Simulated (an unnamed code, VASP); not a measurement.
**CaO: VASP beside the unnamed code**

```
CELL_PARAMETERS angstrom
0.00000 2.36503 2.36503
2.36503 0.00000 2.36503
2.36503 2.36503 0.00000
ATOMIC_POSITIONS crystal
Ca 0.50000 0.50000 0.50000
O 0.00000 0.00000 0.00000
```

Alike in both runs: task single point; functional r2SCAN; k mesh 8 × 8 × 8; occupations gaussian, width 0.05 eV; no spin polarisation.

```csv
,VASP,unnamed code
version,VASP 6.6.1,unnamed code
potentials or method,"VASP PAW PBE potentials, release 64 (Ca_sv, O_h)","scalar-relativistic, plane waves, PAW"
plane-wave cutoff (eV),1480,500
valence electrons in the cell,16,16
```

```tsv
	VASP	unnamed code	unnamed code less VASP
gap on the k mesh at the Fermi level (eV)	4.18	4.19	+0.009
least direct gap on the mesh (eV)	4.54	4.55	+0.012
pressure (GPa)	6.4	5.2	-1.17
```

VASP's potentials were made for PBE, not for r2SCAN.

Cost of the runs:

- unnamed code: 0.56 s of wall time on 4 threads of an Arm Neoverse V2, started by `dft run input.yaml --threads 4 --pin off --max-ram 8192MiB --backend cpu --events-out ev --progress --plain --runs-dir out`.

Each time is that of a single run on a shared host, so it is rough. A run may also have computed things that aren't shown. The unnamed code was a development build.
